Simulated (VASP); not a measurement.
# MnO (F-43m) in VASP: notebook

The runs below take MnO through single point, with PBE.

All numbers are computed with VASP 6.6.1; they aren't measurements. Logs are shortened: lines on timing, memory, paths and dates and some standing lists are left out, and cuts for length are marked.

## 1. The cell of the first run

It takes space group F-43m (No. 216, cubic). Conventional cell: a = 5.089 Å, b = 5.089 Å, c = 5.089 Å, α = 90.00°, β = 90.00°, γ = 90.00°. Within 2.9 Å of Mn (site symmetry -43m) lie 4 O at 2.20 Å. O (site symmetry -43m) has 4 Mn at 2.20 Å within 2.9 Å.

## 2. Single point, PBE, collinear spin, ferromagnetic start

INCAR

```
SYSTEM = MnO
  PREC = Accurate
  ENCUT = 520
  EDIFF = 1E-6
  ISMEAR = 0
  SIGMA = 0.1
  LREAL = .FALSE.
  LASPH = .TRUE.
  NELM = 150
  ALGO = Normal
  ISIF = 2
  LWAVE = .FALSE.
  LCHARG = .FALSE.
  ISPIN = 2
  MAGMOM = 4 0
  LORBIT = 11
  LMAXMIX = 4
  GGA = PE
  NBANDS = 20
```

KPOINTS

```
Automatic mesh
0
G
  6 6 6
  0 0 0
```

POSCAR

```
MnO
1.0
    0.0000000000      2.5443376084      2.5443376084
    2.5443376084      0.0000000000      2.5443376084
    2.5443376084      2.5443376084      0.0000000000
Mn O
1 1
Direct
    0.0000000000      0.0000000000      0.0000000000
    0.7500000000      0.7500000000      0.7500000000
```

Potentials or basis: VASP PAW PBE potentials, release 64 (Mn_pv, O).

Command:

```
$ cat potpaw_PBE.64/Mn_pv/POTCAR potpaw_PBE.64/O/POTCAR > POTCAR
$ mpirun -np 1 vasp_std > vasp.out
```

OUTCAR:

```text
SYSTEM = MnO
   PREC = Accurate
   ENCUT = 520
   EDIFF = 1E-6
   ISMEAR = 0
   LREAL = .FALSE.
   LASPH = .TRUE.
   NELM = 150
   ISIF = 2
   ISPIN = 2
   LORBIT = 11
   GGA = PE

 ion  position               nearest neighbor table
   1  0.000  0.000  0.000-   2 2.20   2 2.20   2 2.20   2 2.20
   2  0.750  0.750  0.750-   1 2.20   1 2.20   1 2.20   1 2.20

  LATTYP: Found a face centered cubic cell.
 ALAT       =     5.0886752168

  Lattice vectors:

 A1 = (   0.0000000000,   2.5443376084,   2.5443376084)
 A2 = (   2.5443376084,   0.0000000000,   2.5443376084)
 A3 = (   2.5443376084,   2.5443376084,   0.0000000000)

Analysis of symmetry for initial positions (statically):
=====================================================================
 Subroutine PRICEL returns:
 Original cell was already a primitive cell.

 Routine SETGRP: Setting up the symmetry group for a
 face centered cubic supercell.

 Subroutine GETGRP returns: Found 24 space group operations
 (whereof 24 operations were pure point group operations)
 out of a pool of 48 trial point group operations.

The static configuration has the point symmetry T_d .

Analysis of symmetry for dynamics (positions and initial velocities):
=====================================================================
 Subroutine PRICEL returns:
 Original cell was already a primitive cell.

 Routine SETGRP: Setting up the symmetry group for a
 face centered cubic supercell.

 Subroutine GETGRP returns: Found 24 space group operations
 (whereof 24 operations were pure point group operations)
 out of a pool of 48 trial point group operations.

The dynamic configuration has the point symmetry T_d .

Analysis of structural, dynamic, and magnetic symmetry:
=====================================================================
 Subroutine PRICEL returns:
 Original cell was already a primitive cell.

 Routine SETGRP: Setting up the symmetry group for a
 face centered cubic supercell.

 Subroutine GETGRP returns: Found 24 space group operations
 (whereof 24 operations were pure point group operations)
 out of a pool of 48 trial point group operations.

The overall configuration has the point symmetry T_d .

 Subroutine INISYM returns: Found 24 space group operations
 (whereof 24 operations are pure point group operations),
 and found     1 'primitive' translations

----------------------------------------------------------------------------------------

                                     Primitive cell

  volume of cell :      32.9423

  direct lattice vectors                    reciprocal lattice vectors
     0.000000000  2.544337608  2.544337608    -0.196514801  0.196514801  0.196514801
     2.544337608  0.000000000  2.544337608     0.196514801 -0.196514801  0.196514801
     2.544337608  2.544337608  0.000000000     0.196514801  0.196514801 -0.196514801

  length of vectors
     3.598236753  3.598236753  3.598236753     0.340373621  0.340373621  0.340373621

  position of ions in fractional coordinates (direct lattice)
     0.000000000  0.000000000  0.000000000
     0.750000000  0.750000000  0.750000000

  ion indices of the primitive-cell ions
   primitive index   ion index
                 1           1
                 2           2

----------------------------------------------------------------------------------------

 KPOINTS: Automatic mesh

Automatic generation of k-mesh.
 Grid dimensions read from file:
 generate k-points for:    6    6    6

 Generating k-lattice:

  Cartesian coordinates                     Fractional coordinates (reciprocal lattice)
    -0.032752467  0.032752467  0.032752467     0.166666667  0.000000000  0.000000000
     0.032752467 -0.032752467  0.032752467     0.000000000  0.166666667  0.000000000
     0.032752467  0.032752467 -0.032752467     0.000000000  0.000000000  0.166666667

  Length of vectors
     0.056728937  0.056728937  0.056728937

  Shift w.r.t. Gamma in fractional coordinates (k-lattice)
     0.000000000  0.000000000  0.000000000

 Subroutine IBZKPT returns following result:
 ===========================================

 Found     16 irreducible k-points:

 Following reciprocal coordinates:
            Coordinates               Weight
  0.000000  0.000000  0.000000      1.000000
  0.166667  0.000000  0.000000      8.000000
  0.333333  0.000000  0.000000      8.000000
  0.500000  0.000000  0.000000      4.000000
  0.166667  0.166667  0.000000      6.000000
  0.333333  0.166667  0.000000     24.000000
[... 8 lines left out ...]
 -0.333333  0.333333  0.166667     24.000000
 -0.333333  0.500000  0.166667     12.000000
   k-points           NKPTS =     16   k-points in BZ     NKDIM =     16   number of bands    NBANDS=     20
   number of dos      NEDOS =    301   number of ions     NIONS =      2
   total plane-waves  NPLWV =  21952
   dimension x,y,z NGX =    28 NGY =   28 NGZ =   28
   dimension x,y,z NGXF=    56 NGYF=   56 NGZF=   56
   ions per type =               1   1
   NGX,Y,Z   is equivalent  to a cutoff of  12.94, 12.94, 12.94 a.u.
   NGXF,Y,Z  is equivalent  to a cutoff of  25.87, 25.87, 25.87 a.u.
 SYSTEM =  MnO
   PREC   = accura    normal or accurate (medium, high low for compatibility)
   ISTART =      0    job   : 0-new  1-cont  2-samecut
   ICHARG =      2    charge: 1-file 2-atom 10-const
   ISPIN  =      2    spin polarized calculation?
   LNONCOLLINEAR =      F non collinear calculations
   LSORBIT =      F    spin-orbit coupling
   LASPH  =      T    aspherical Exc in radial PAW
   ENCUT  =  520.0 eV  38.22 Ry    6.18 a.u.   6.69  6.69  6.69*2*pi/ulx,y,z
   NELM   =    150;   NELMIN=  2; NELMDL= -5     # of ELM steps
   EDIFF  = 0.1E-05   stopping-criterion for ELM
   LREAL  =      F    real-space projection
   EDIFFG = 0.1E-04   stopping-criterion for IOM
   NSW    =      0    number of steps for IOM
   IBRION =     -1    ionic relax: 0-MD 1-quasi-New 2-CG
   NFREE  =      0    steps in history (QN), initial steepest desc. (CG)
   ISIF   =      2    stress and relaxation
   ISYM   =      2    0-nonsym 1-usesym 2-fastsym
   POTIM  = 0.5000    time-step for ionic-motion
   TEBEG  =    0.0;   TEEND  =   0.0 temperature during run
   PSTRESS=    0.0 pullay stress
   NELECT =      19.0000    total number of electrons
   NUPDOWN=      -1.0000    fix difference up-down
   EMIN   =  10.00;   EMAX   =-10.00  energy-range for DOS
   EFERMI =   0.00;   METHOD = LEGACY
   ISMEAR =     0;   SIGMA  =   0.10  broadening in eV -4-tet -1-fermi 0-gaus
   EFERMI_NEDOS =   21; number of points for ismear=-14 and -15
   IALGO  =     38    algorithm
   IMIX   =      4    mixing-type and parameters
     AMIX     =   0.40;   BMIX     =  1.00
     AMIX_MAG =   1.60;   BMIX_MAG =  1.00
  volume/ion in A,a.u.               =      16.47       111.15
  Fermi-wavevector in a.u.,A,eV,Ry     =   1.362724  2.575175 25.266253  1.857017
  Thomas-Fermi vector in A             =   2.489189
   LORBIT       =     11    0 simple, 1 ext, 2 COOP (PROOUT), +10 PAW based schemes
   GGA     = PE    functional components
   LHFCALC =     F    Hartree Fock is set to
   AEXX    =    0.0000 exact exchange contribution
   IVDW    =     0    specifies the selected vdW correction
   LEPSILON=     F    determine dielectric tensor
   LRPA    =     F    only Hartree local field effects (RPA)
 spin polarized calculation
 Gauss-broadening in eV      SIGMA  =   0.10
  energy-cutoff  :      520.00
  volume of cell :       32.94
 maximum number of plane-waves:       911
   NGX = 13   NGY = 13   NGZ = 13

 number of electron      19.0000008 magnetization       4.9999433

 Free energy of the ion-electron system (eV)
  ---------------------------------------------------
  ext. energy  EPLUGINS =         0.00000000
  ---------------------------------------------------
  free energy    TOTEN  =       -16.15899907 eV

  energy without entropy =      -16.15853517  energy(sigma->0) =      -16.15876712

 E-fermi :   3.3443     XC(G=0):  -9.5131

 val. band max:        3.3052802754   @ k =   0.0000   0.0000   0.0000
 cond. band min:       3.5180327868   @ k =   0.0000   0.0000   0.0000
 fundamental gap:      0.2127525114
 Fermi energy:         3.3443013884

 spin component 1

 k-point     1 :       0.0000    0.0000    0.0000
  band No.  band energies     occupation
      1     -46.8792      1.00000
      2     -46.8792      1.00000
      3     -46.8792      1.00000
      4     -14.7856      1.00000
      5      -1.3765      1.00000
      6      -1.3765      1.00000
[... 12 lines left out ...]
     19      19.3204      0.00000
     20      19.6343      0.00000
[... 323 lines left out ...]
 k-point    16 :      -0.3333    0.5000    0.1667
  band No.  band energies     occupation
      1     -46.8888      1.00000
      2     -46.8851      1.00000
      3     -46.8835      1.00000
      4     -14.4035      1.00000
      5      -1.7967      1.00000
      6      -0.9681      1.00000
[... 12 lines left out ...]
     19      21.6381      0.00000
     20      23.4350      0.00000
 Fermi energy:         3.3443013884

 spin component 2

 k-point     1 :       0.0000    0.0000    0.0000
  band No.  band energies     occupation
      1     -42.0646      1.00000
      2     -42.0646      1.00000
      3     -42.0646      1.00000
      4     -14.4590      1.00000
      5      -0.0754      1.00000
      6      -0.0754      1.00000
[... 12 lines left out ...]
     19      20.6907      0.00000
     20      20.6907      0.00000
[... 323 lines left out ...]
 k-point    16 :      -0.3333    0.5000    0.1667
  band No.  band energies     occupation
      1     -42.0782      1.00000
      2     -42.0726      1.00000
      3     -42.0705      1.00000
      4     -14.0905      1.00000
      5      -0.9521      1.00000
      6      -0.2731      1.00000
[... 12 lines left out ...]
     19      22.8055      0.00000
     20      24.1319      0.00000

------------------------ aborting loop because EDIFF is reached ----------------------------------------

  FORCE on cell =-STRESS in cart. coord.  units (eV):
  Direction    XX          YY          ZZ          XY          YZ          ZX
  --------------------------------------------------------------------------------------
  -------------------------------------------------------------------------------------
  Total       -2.8289661     -2.8289661     -2.8289661      0.0000000      0.0000000      0.0000000
  in kB     -137.5891301   -137.5891301   -137.5891301      0.0000000      0.0000000      0.0000000
  external PRESSURE =    -137.5891301 kB  Pullay stress =       0.0000000 kB

 VOLUME and BASIS-vectors are now :
 -----------------------------------------------------------------------------
  energy-cutoff  :      520.00
  volume of cell :       32.94
      direct lattice vectors                 reciprocal lattice vectors
     0.000000000  2.544337608  2.544337608    -0.196514801  0.196514801  0.196514801
     2.544337608  0.000000000  2.544337608     0.196514801 -0.196514801  0.196514801
     2.544337608  2.544337608  0.000000000     0.196514801  0.196514801 -0.196514801

 POSITION                                       TOTAL-FORCE (eV/Angst)
 -----------------------------------------------------------------------------------
      0.00000      0.00000      0.00000        -0.000000     -0.000000     -0.000000
      3.81651      3.81651      3.81651         0.000000      0.000000      0.000000
 -----------------------------------------------------------------------------------
    total drift:                                0.000000      0.000000      0.000000

  FREE ENERGIE OF THE ION-ELECTRON SYSTEM (eV)
  ---------------------------------------------------
  free  energy   TOTEN  =       -16.1589990717 eV

  energy  without entropy=      -16.1585351661  energy(sigma->0) =      -16.15876712

 total charge

# of ion       s       p       d       tot
------------------------------------------
    1        0.202   6.149   4.884  11.234
    2        1.554   3.365   0.000   4.919
--------------------------------------------------
tot          1.756   9.514   4.884  16.153

 magnetization (x)

# of ion       s       p       d       tot
------------------------------------------
    1        0.038   0.042   4.401   4.481
    2        0.016   0.134   0.000   0.149
--------------------------------------------------
tot          0.054   0.176   4.401   4.631
```

It took 15 s on 1 thread of AMD EPYC 9R45 (Zen 5), shared host; peak memory 0.14 GiB.

What came out:

```
Free energy                                           : -16.1590 eV
Pressure                                              : -13.8 GPa
Band gap on the k mesh                                : zero (filled and empty bands touch)
Net moment                                            : 5.00 μB per cell
Site moments                                          : Mn +4.48; O +0.15 μB
Valence electrons inside the program's atomic spheres : Mn 11.23; O 4.92
```

Caveat: a cell with one magnetic atom can't hold antiferromagnetic order, which such compounds often take; semilocal functionals often make such compounds metallic where correlation or magnetic order opens a gap, which also shifts bond lengths. With open d or f shells a metallic result of PBE can be an artefact of self-interaction; +U or a hybrid may open a gap.

## 3. Single point, PBE, collinear spin, ferromagnetic start

INCAR

```
SYSTEM = MnO
  PREC = Accurate
  ENCUT = 600
  EDIFF = 1E-6
  ISMEAR = 0
  SIGMA = 0.1
  LREAL = .FALSE.
  LASPH = .TRUE.
  NELM = 200
  ALGO = Normal
  ISIF = 2
  LWAVE = .FALSE.
  LCHARG = .FALSE.
  ISPIN = 2
  MAGMOM = 4 0
  LORBIT = 11
  LMAXMIX = 4
  GGA = PE
  NBANDS = 22
  GGA_COMPAT = .FALSE.
```

KPOINTS is that of step 2.

POSCAR is that of step 2.

Potentials or basis: VASP PAW PBE potentials, release 64 (Mn_sv, O).

Command:

```
$ cat potpaw_PBE.64/Mn_sv/POTCAR potpaw_PBE.64/O/POTCAR > POTCAR
$ mpirun -np 1 vasp_std > vasp.out
```

OUTCAR:

```text
SYSTEM = MnO
   PREC = Accurate
   ENCUT = 600
   EDIFF = 1E-6
   ISMEAR = 0
   LREAL = .FALSE.
   LASPH = .TRUE.
   NELM = 200
   ISIF = 2
   ISPIN = 2
   LORBIT = 11
   GGA = PE

 ion  position               nearest neighbor table
   1  0.000  0.000  0.000-   2 2.20   2 2.20   2 2.20   2 2.20
   2  0.750  0.750  0.750-   1 2.20   1 2.20   1 2.20   1 2.20

  LATTYP: Found a face centered cubic cell.
 ALAT       =     5.0886752168

  Lattice vectors:

 A1 = (   0.0000000000,   2.5443376084,   2.5443376084)
 A2 = (   2.5443376084,   0.0000000000,   2.5443376084)
 A3 = (   2.5443376084,   2.5443376084,   0.0000000000)

[... 1002 lines left out ...]
 VOLUME and BASIS-vectors are now :
 -----------------------------------------------------------------------------
  energy-cutoff  :      600.00
  volume of cell :       32.94
      direct lattice vectors                 reciprocal lattice vectors
     0.000000000  2.544337608  2.544337608    -0.196514801  0.196514801  0.196514801
     2.544337608  0.000000000  2.544337608     0.196514801 -0.196514801  0.196514801
     2.544337608  2.544337608  0.000000000     0.196514801  0.196514801 -0.196514801

 POSITION                                       TOTAL-FORCE (eV/Angst)
 -----------------------------------------------------------------------------------
      0.00000      0.00000      0.00000        -0.000000     -0.000000     -0.000000
      3.81651      3.81651      3.81651         0.000000      0.000000      0.000000
 -----------------------------------------------------------------------------------
    total drift:                                0.000000      0.000000     -0.000000

  FREE ENERGIE OF THE ION-ELECTRON SYSTEM (eV)
  ---------------------------------------------------
  free  energy   TOTEN  =       -16.2251990111 eV

  energy  without entropy=      -16.2247242199  energy(sigma->0) =      -16.22496162

 total charge

# of ion       s       p       d       tot
------------------------------------------
    1        2.116   6.003   4.619  12.737
    2        1.550   3.367   0.000   4.917
--------------------------------------------------
tot          3.666   9.370   4.619  17.654

 magnetization (x)

# of ion       s       p       d       tot
------------------------------------------
    1        0.027   0.021   4.231   4.279
    2        0.016   0.132   0.000   0.148
--------------------------------------------------
tot          0.043   0.153   4.231   4.426
```

stdout:

```text
POSCAR found type information on POSCAR MnO
 POSCAR found :  2 types and       2 ions
 scaLAPACK will be used
 LDA part: xc-table for (Slater+PW92), standard interpolation
 POSCAR, INCAR and KPOINTS ok, starting setup
 FFT: planning ... GRIDC
 FFT: planning ... GRID_SOFT
 FFT: planning ... GRID
 WAVECAR not read
 entering main loop
```

Run time: 46 s. Hardware: 1 thread of Intel Xeon Platinum 8375C at 2.90GHz (Ice Lake), shared host; peak memory 0.19 GiB.

Results:

```yaml
Free_energy: -16.2252 eV
Pressure: -14.9 GPa
Band_gap_on_the_k_mesh: zero (filled and empty bands touch)
Net_moment: 5.00 μB per cell
Site_moments: Mn +4.28; O +0.15 μB
Valence_electrons_inside_the_program's_atomic_spheres: Mn 12.74; O 4.92
```

Levels at points of the mesh, in eV from the Fermi level:
Spin up:
```tsv
k point	band 9	band 10	band 11	band 12	band 13	band 14	band 15	band 16	band 17	band 18
(0.00, 0.00, 0.00)	-2.44	-2.44	-1.15	-0.04	-0.04	-0.04	11.10	11.10	11.10	15.91
(0.50, 0.00, 0.00)	-2.31	-2.31	-2.24	-0.70	-0.70	3.58	4.95	10.68	10.68	13.48
(0.50, 0.50, 0.00)	-2.72	-2.22	-1.84	-1.57	-1.57	3.66	6.74	8.95	10.61	10.61
```
Spin down:
| k point | band 4 | band 5 | band 6 | band 7 | band 8 | band 9 | band 10 | band 11 | band 12 | band 13 |
| --- | --- | --- | --- | --- | --- | --- | --- | --- | --- | --- |
| (0.00, 0.00, 0.00) | -45.37 | -17.83 | -3.45 | -3.45 | -3.45 | 0.15 | 1.93 | 1.93 | 3.31 | 3.31 |
| (0.50, 0.00, 0.00) | -45.37 | -17.55 | -4.66 | -3.33 | -3.33 | 1.76 | 2.04 | 2.04 | 2.81 | 2.81 |
| (0.50, 0.50, 0.00) | -45.37 | -17.47 | -4.63 | -3.31 | -3.31 | 0.94 | 1.95 | 2.28 | 2.50 | 2.50 |

Caveat: a cell with one magnetic atom can't hold antiferromagnetic order, which such compounds often take; semilocal functionals often make such compounds metallic where correlation or magnetic order opens a gap, which also shifts bond lengths. With open d or f shells a metallic result of PBE can be an artefact of self-interaction; +U or a hybrid may open a gap.
